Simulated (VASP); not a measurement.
# BAs in VASP: a series of runs

BAs is run at these levels: PBE; tasks: single point.

Program: VASP 6.6.1. These are calculated values, not measurements. Logs are shortened: lines on timing, memory, paths and dates and some standing lists are left out, and cuts for length are marked.

**1. The cell of the first run**

The structure is cubic, space group F-43m (No. 216). The conventional cell has a = 4.777 Å, b = 4.777 Å, c = 4.777 Å, α = 90.00°, β = 90.00°, γ = 90.00°. Within 2.7 Å of B (site symmetry -43m) lie 4 As at 2.07 Å. As (site symmetry -43m) has 4 B at 2.07 Å within 2.7 Å.

**2. Single point, PBE**

Input file INCAR:

```
ALGO = Normal ; EDIFF = 1E-6
ENCUT = 500 ; GGA = PE
GGA_COMPAT = F ; ISIF = 2
ISMEAR = -1 ; LASPH = T
LCHARG = T ; LELF = T
LREAL = F ; LVHAR = T
LWAVE = F ; NBANDS = 11
NELM = 120 ; PREC = Accurate
SIGMA = 0.02
```

Input file KPOINTS:

```
k-points
0
Gamma
  6 6 6
```

Input file POSCAR:

```
BAs
1.0
    0.0000000000      2.3885000000      2.3885000000
    2.3885000000      0.0000000000      2.3885000000
    2.3885000000      2.3885000000      0.0000000000
B As
1 1
Direct
    0.0000000000      0.0000000000      0.0000000000
    0.2500000000      0.2500000000      0.2500000000
```

Potentials or basis: VASP PAW PBE potentials, release 64 (B, As).

On the command line:

```bash
$ cat potpaw_PBE.64/B/POTCAR potpaw_PBE.64/As/POTCAR > POTCAR
$ mpirun -np 1 vasp_std > vasp.out
```

OUTCAR:

```text
EDIFF = 1E-6
   ENCUT = 500
   GGA = PE
   ISIF = 2
   ISMEAR = -1
   LASPH = T
   LREAL = F
   NELM = 120
   PREC = Accurate

 ion  position               nearest neighbor table
   1  0.000  0.000  0.000-   2 2.07   2 2.07   2 2.07   2 2.07
   2  0.250  0.250  0.250-   1 2.07   1 2.07   1 2.07   1 2.07

  LATTYP: Found a face centered cubic cell.
 ALAT       =     4.7770000000

  Lattice vectors:

 A1 = (   0.0000000000,   2.3885000000,   2.3885000000)
 A2 = (   2.3885000000,   0.0000000000,   2.3885000000)
 A3 = (   2.3885000000,   2.3885000000,   0.0000000000)

Analysis of symmetry for initial positions (statically):
=====================================================================
 Subroutine PRICEL returns:
 Original cell was already a primitive cell.

 Routine SETGRP: Setting up the symmetry group for a
 face centered cubic supercell.

 Subroutine GETGRP returns: Found 24 space group operations
 (whereof 24 operations were pure point group operations)
 out of a pool of 48 trial point group operations.

The static configuration has the point symmetry T_d .

Analysis of symmetry for dynamics (positions and initial velocities):
=====================================================================
 Subroutine PRICEL returns:
 Original cell was already a primitive cell.

 Routine SETGRP: Setting up the symmetry group for a
 face centered cubic supercell.

 Subroutine GETGRP returns: Found 24 space group operations
 (whereof 24 operations were pure point group operations)
 out of a pool of 48 trial point group operations.

The dynamic configuration has the point symmetry T_d .

 Subroutine INISYM returns: Found 24 space group operations
 (whereof 24 operations are pure point group operations),
 and found     1 'primitive' translations

----------------------------------------------------------------------------------------

                                     Primitive cell

  volume of cell :      27.2525

  direct lattice vectors                    reciprocal lattice vectors
     0.000000000  2.388500000  2.388500000    -0.209336404  0.209336404  0.209336404
     2.388500000  0.000000000  2.388500000     0.209336404 -0.209336404  0.209336404
     2.388500000  2.388500000  0.000000000     0.209336404  0.209336404 -0.209336404

  length of vectors
     3.377849094  3.377849094  3.377849094     0.362581287  0.362581287  0.362581287

  position of ions in fractional coordinates (direct lattice)
     0.000000000  0.000000000  0.000000000
     0.250000000  0.250000000  0.250000000

  ion indices of the primitive-cell ions
   primitive index   ion index
                 1           1
                 2           2

----------------------------------------------------------------------------------------

 KPOINTS: k-points

Automatic generation of k-mesh.
 Grid dimensions read from file:
 generate k-points for:    6    6    6

 Generating k-lattice:

  Cartesian coordinates                     Fractional coordinates (reciprocal lattice)
    -0.034889401  0.034889401  0.034889401     0.166666667  0.000000000  0.000000000
     0.034889401 -0.034889401  0.034889401     0.000000000  0.166666667  0.000000000
     0.034889401  0.034889401 -0.034889401     0.000000000  0.000000000  0.166666667

  Length of vectors
     0.060430214  0.060430214  0.060430214

  Shift w.r.t. Gamma in fractional coordinates (k-lattice)
     0.000000000  0.000000000  0.000000000

 Subroutine IBZKPT returns following result:
 ===========================================

 Found     16 irreducible k-points:

 Following reciprocal coordinates:
            Coordinates               Weight
  0.000000  0.000000  0.000000      1.000000
  0.166667  0.000000  0.000000      8.000000
  0.333333  0.000000  0.000000      8.000000
  0.500000  0.000000  0.000000      4.000000
  0.166667  0.166667  0.000000      6.000000
  0.333333  0.166667  0.000000     24.000000
[... 8 lines left out ...]
 -0.333333  0.333333  0.166667     24.000000
 -0.333333  0.500000  0.166667     12.000000
   k-points           NKPTS =     16   k-points in BZ     NKDIM =     16   number of bands    NBANDS=     11
   number of dos      NEDOS =    301   number of ions     NIONS =      2
   total plane-waves  NPLWV =  21952
   dimension x,y,z NGX =    28 NGY =   28 NGZ =   28
   dimension x,y,z NGXF=    56 NGYF=   56 NGZF=   56
   ions per type =               1   1
   NGX,Y,Z   is equivalent  to a cutoff of  13.78, 13.78, 13.78 a.u.
   NGXF,Y,Z  is equivalent  to a cutoff of  27.56, 27.56, 27.56 a.u.
 SYSTEM =  unknown system
   PREC   = accura    normal or accurate (medium, high low for compatibility)
   ISTART =      0    job   : 0-new  1-cont  2-samecut
   ICHARG =      2    charge: 1-file 2-atom 10-const
   ISPIN  =      1    spin polarized calculation?
   LNONCOLLINEAR =      F non collinear calculations
   LSORBIT =      F    spin-orbit coupling
   LASPH  =      T    aspherical Exc in radial PAW
   ENCUT  =  500.0 eV  36.75 Ry    6.06 a.u.   6.16  6.16  6.16*2*pi/ulx,y,z
   NELM   =    120;   NELMIN=  2; NELMDL= -5     # of ELM steps
   EDIFF  = 0.1E-05   stopping-criterion for ELM
   LREAL  =      F    real-space projection
   EDIFFG = 0.1E-04   stopping-criterion for IOM
   NSW    =      0    number of steps for IOM
   IBRION =     -1    ionic relax: 0-MD 1-quasi-New 2-CG
   NFREE  =      0    steps in history (QN), initial steepest desc. (CG)
   ISIF   =      2    stress and relaxation
   ISYM   =      2    0-nonsym 1-usesym 2-fastsym
   POTIM  = 0.5000    time-step for ionic-motion
   TEBEG  =    0.0;   TEEND  =   0.0 temperature during run
   PSTRESS=    0.0 pullay stress
   NELECT =       8.0000    total number of electrons
   NUPDOWN=      -1.0000    fix difference up-down
   EMIN   =  10.00;   EMAX   =-10.00  energy-range for DOS
   EFERMI =   0.00;   METHOD = LEGACY
   ISMEAR =    -1;   SIGMA  =   0.02  broadening in eV -4-tet -1-fermi 0-gaus
   EFERMI_NEDOS =   21; number of points for ismear=-14 and -15
   IALGO  =     38    algorithm
   IMIX   =      4    mixing-type and parameters
     AMIX     =   0.40;   BMIX     =  1.00
     AMIX_MAG =   1.60;   BMIX_MAG =  1.00
  volume/ion in A,a.u.               =      13.63        91.95
  Fermi-wavevector in a.u.,A,eV,Ry     =   1.088018  2.056057 16.106360  1.183784
  Thomas-Fermi vector in A             =   2.224191
   LORBIT       =      0    0 simple, 1 ext, 2 COOP (PROOUT), +10 PAW based schemes
   GGA     = PE    functional components
   LHFCALC =     F    Hartree Fock is set to
   AEXX    =    0.0000 exact exchange contribution
   IVDW    =     0    specifies the selected vdW correction
   LEPSILON=     F    determine dielectric tensor
   LRPA    =     F    only Hartree local field effects (RPA)
 non-spin polarized calculation
  energy-cutoff  :      500.00
  volume of cell :       27.25
 maximum number of plane-waves:       701
 NGX is ok and might be reduce to    28
   NGX = 13   NGY = 13   NGZ = 13

 number of electron       8.0000000 magnetization

 Free energy of the ion-electron system (eV)
  ---------------------------------------------------
  ext. energy  EPLUGINS =         0.00000000
  ---------------------------------------------------
  free energy    TOTEN  =       -11.38737029 eV

  energy without entropy =      -11.38737029  energy(sigma->0) =      -11.38737029

 E-fermi :   6.6082     XC(G=0): -10.5810

 val. band max:        6.1325607775   @ k =   0.0000   0.0000   0.0000
 cond. band min:       7.4050152474   @ k =   0.3333   0.3333   0.0000
 fundamental gap:      1.2724544700
 Fermi energy:         6.6082246857

 k-point     1 :       0.0000    0.0000    0.0000
  band No.  band energies     occupation
      1      -9.2706      2.00000
      2       6.1326      2.00000
      3       6.1326      2.00000
      4       6.1326      2.00000
      5       9.4064      0.00000
      6       9.4064      0.00000
      7       9.4064      0.00000
      8      10.8198      0.00000
      9      15.7143      0.00000
     10      19.0790      0.00000
     11      19.0790      0.00000

 k-point     2 :       0.1667    0.0000    0.0000
  band No.  band energies     occupation
      1      -8.8177      2.00000
      2       3.1734      2.00000
      3       5.4504      2.00000
      4       5.4504      2.00000
      5       9.4329      0.00000
      6      10.2936      0.00000
      7      10.2936      0.00000
      8      12.7821      0.00000
      9      17.1353      0.00000
     10      17.4188      0.00000
     11      17.4188      0.00000

 k-point     3 :       0.3333    0.0000    0.0000
  band No.  band energies     occupation
      1      -7.5515      2.00000
      2      -0.6106      2.00000
      3       4.6159      2.00000
      4       4.6159      2.00000
      5       8.9952      0.00000
      6      10.9585      0.00000
      7      10.9585      0.00000
      8      14.8128      0.00000
      9      17.6257      0.00000
     10      18.1540      0.00000
     11      18.1540      0.00000

 k-point     4 :       0.5000    0.0000    0.0000
  band No.  band energies     occupation
      1      -6.3985      2.00000
      2      -2.6585      2.00000
      3       4.3102      2.00000
      4       4.3102      2.00000
      5       8.8238      0.00000
      6      10.9102      0.00000
      7      10.9102      0.00000
      8      14.9959      0.00000
      9      18.8484      0.00000
     10      20.7006      0.00000
     11      20.7006      0.00000
[... 127 lines left out ...]
 k-point    14 :       0.5000    0.3333    0.1667
  band No.  band energies     occupation
      1      -6.4702      2.00000
      2      -0.6241      2.00000
      3       1.2559      2.00000
      4       2.9149      2.00000
      5       9.9110      0.00000
      6      11.3231      0.00000
      7      11.9944      0.00000
      8      15.1753      0.00000
      9      17.5794      0.00000
     10      19.8629      0.00000
     11      22.2196      0.00000

 k-point    15 :      -0.3333    0.3333    0.1667
  band No.  band energies     occupation
      1      -5.4421      2.00000
      2      -1.9187      2.00000
      3       0.7155      2.00000
      4       2.2664      2.00000
      5      10.4624      0.00000
      6      11.3702      0.00000
      7      13.5839      0.00000
      8      15.0313      0.00000
      9      16.3779      0.00000
     10      20.5879      0.00000
     11      22.4106      0.00000

 k-point    16 :      -0.3333    0.5000    0.1667
  band No.  band energies     occupation
      1      -4.9616      2.00000
      2      -2.0763      2.00000
      3       0.9765      2.00000
      4       1.1718      2.00000
      5       9.9022      0.00000
      6      10.1191      0.00000
      7      14.7769      0.00000
      8      15.0217      0.00000
      9      18.4396      0.00000
     10      21.7908      0.00000
     11      21.9615      0.00000

------------------------ aborting loop because EDIFF is reached ----------------------------------------

  FORCE on cell =-STRESS in cart. coord.  units (eV):
  Direction    XX          YY          ZZ          XY          YZ          ZX
  --------------------------------------------------------------------------------------
  -------------------------------------------------------------------------------------
  Total        0.5897231      0.5897231      0.5897231      0.0000000      0.0000000      0.0000000
  in kB       34.6699310     34.6699310     34.6699310      0.0000000      0.0000000      0.0000000
  external PRESSURE =      34.6699310 kB  Pullay stress =       0.0000000 kB

 VOLUME and BASIS-vectors are now :
 -----------------------------------------------------------------------------
  energy-cutoff  :      500.00
  volume of cell :       27.25
      direct lattice vectors                 reciprocal lattice vectors
     0.000000000  2.388500000  2.388500000    -0.209336404  0.209336404  0.209336404
     2.388500000  0.000000000  2.388500000     0.209336404 -0.209336404  0.209336404
     2.388500000  2.388500000  0.000000000     0.209336404  0.209336404 -0.209336404

 POSITION                                       TOTAL-FORCE (eV/Angst)
 -----------------------------------------------------------------------------------
      0.00000      0.00000      0.00000         0.000000     -0.000000      0.000000
      1.19425      1.19425      1.19425        -0.000000      0.000000     -0.000000
 -----------------------------------------------------------------------------------
    total drift:                               -0.000000     -0.000000     -0.000000

  FREE ENERGIE OF THE ION-ELECTRON SYSTEM (eV)
  ---------------------------------------------------
  free  energy   TOTEN  =       -11.3873702871 eV

  energy  without entropy=      -11.3873702871  energy(sigma->0) =      -11.38737029
```

It took 3.7 s on 1 thread of Intel Xeon 6975P-C (Granite Rapids), shared host; peak memory 0.15 GiB.

Results:

* Free energy: -11.3874 eV
* Pressure: 3.5 GPa
* Band gap on the k mesh: 1.27 eV, indirect (least direct gap 3.27 eV)

A k mesh can miss the band edges.

**3. Single point, PBE**

Input file INCAR:

```
PREC = Accurate
ENCUT = 500
EDIFF = 1E-6
ISMEAR = -1
SIGMA = 0.02
LREAL = F
LASPH = T
NELM = 120
ALGO = Normal
ISIF = 2
LWAVE = F
LCHARG = F
GGA = PE
NBANDS = 11
GGA_COMPAT = F
```

Input file KPOINTS:

```
Automatic mesh
0
Gamma
  6 6 6
```

POSCAR: that of step 2 with these lines changed.

```diff
@@ -8,3 +8,3 @@
 Direct
-    0.0000000000      0.0000000000      0.0000000000
+    0.0041867281     -0.0041867281     -0.0041867281
     0.2500000000      0.2500000000      0.2500000000
```

Potentials or basis: VASP PAW PBE potentials, release 64 (B, As).

On the command line:

```bash
$ cat potpaw_PBE.64/B/POTCAR potpaw_PBE.64/As/POTCAR > POTCAR
$ mpirun -np 1 vasp_std > vasp.out
```

It took 6.7 s on 1 thread of Intel Xeon 6975P-C (Granite Rapids), shared host; peak memory 0.16 GiB.

Results (log left out):

```yaml
Free_energy: -11.3840 eV
Pressure: 3.5 GPa
Largest_force: 0.338 eV/Å
Band_gap_on_the_k_mesh: 1.13 eV, indirect (least direct gap 3.02 eV)
```

Forces in eV/Å, atoms in the order of the input:
```
B    0.338  0.000  0.000
As  -0.338  0.000  0.000
```

Stress tensor (GPa, compression positive):
```
 3.47  0.00  0.00
 0.00  3.51 -0.89
 0.00 -0.89  3.51
```

Levels at points of the mesh, in eV from the valence-band top:
| k point | band 1 | band 2 | band 3 | band 4 | band 5 | band 6 | band 7 | band 8 | band 9 |
| --- | --- | --- | --- | --- | --- | --- | --- | --- | --- |
| (0.00, 0.00, 0.00) | -15.54 | -0.28 | -0.14 | 0.00 | 3.02 | 3.13 | 3.24 | 4.55 | 9.44 |
| (0.50, 0.00, 0.00) | -12.69 | -8.89 | -2.05 | -1.90 | 2.53 | 4.51 | 4.72 | 8.70 | 12.61 |
| (0.00, 0.50, 0.00) | -12.66 | -8.98 | -2.03 | -1.88 | 2.57 | 4.55 | 4.77 | 8.74 | 12.53 |
| (0.50, 0.50, 0.00) | -11.36 | -8.67 | -4.22 | -4.22 | 1.28 | 1.30 | 11.23 | 11.23 | 12.72 |
| (0.00, 0.50, 0.50) | -11.36 | -8.67 | -4.27 | -4.18 | 1.23 | 1.35 | 11.17 | 11.28 | 12.72 |

A k mesh can miss the band edges. A hybrid or GW would open this gap; PBE tends to underestimate it.
